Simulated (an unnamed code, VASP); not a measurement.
## One calculation of CO2, two programs

```xyz
6
Lattice="-1.9548 1.9548 2.9673 1.9548 -1.9548 2.9673 1.9548 1.9548 -2.9673" Properties=species:S:1:pos:R:3 pbc="T T T"
C     0.0000    0.0000    0.0000
C     0.0000    1.9548    1.4837
O     0.6543    0.9774    0.7418
O    -0.9774    1.3005    2.2255
O     1.3005    0.9774    3.7092
O     2.9322    0.6543   -0.7418
```

Alike in both runs: task single point; functional r2SCANh; k mesh 6 × 6 × 6; no spin polarisation.

|  | VASP | unnamed code |
| --- | --- | --- |
| version | VASP 6.6.1 | unnamed code |
| potentials or method | VASP PAW PBE potentials, release 64 (C, O) | plane waves, PAW |
| plane-wave cutoff (eV) | 520 | 500 |
| occupations | gaussian, width 0.01 eV | fixed |
| valence electrons in the cell | 32 | 32 |

VASP gave:

| Property | Result |
| --- | --- |
| gap on the k mesh at the Fermi level (eV) | 9.54 |
| pressure (GPa) | -1.1 |
| traceless stress, the component that is largest in VASP (GPa) | 0.28 |
| rms of the force components (eV/Å) | 0.043 |

**Question.** Estimate the unnamed code's values.

**Answer.** gap on the k mesh at the Fermi level (eV): 9.65; pressure (GPa): -3.4; traceless stress, the component that is largest in VASP (GPa): 0.54; rms of the force components (eV/Å): 0.105.

VASP's potentials were made for PBE, not for r2SCANh. Atom by atom the forces differ by 0.062 eV/Å (rms over components). The unnamed code's warnings: stress exchange threshold loose, stress scf threshold loose.

Time and hardware:

- unnamed code: 62 s of wall time on 4 threads of an Arm Neoverse V1, started by `dft run input.yaml --threads 4 --pin off --max-ram 7372MiB --backend cpu --events-out ev --progress --plain --runs-dir out`.

Each run was timed once on a shared host, so it is rough. A run may also have computed things that aren't shown. The unnamed code was a development build. These times show the scale of the cost.
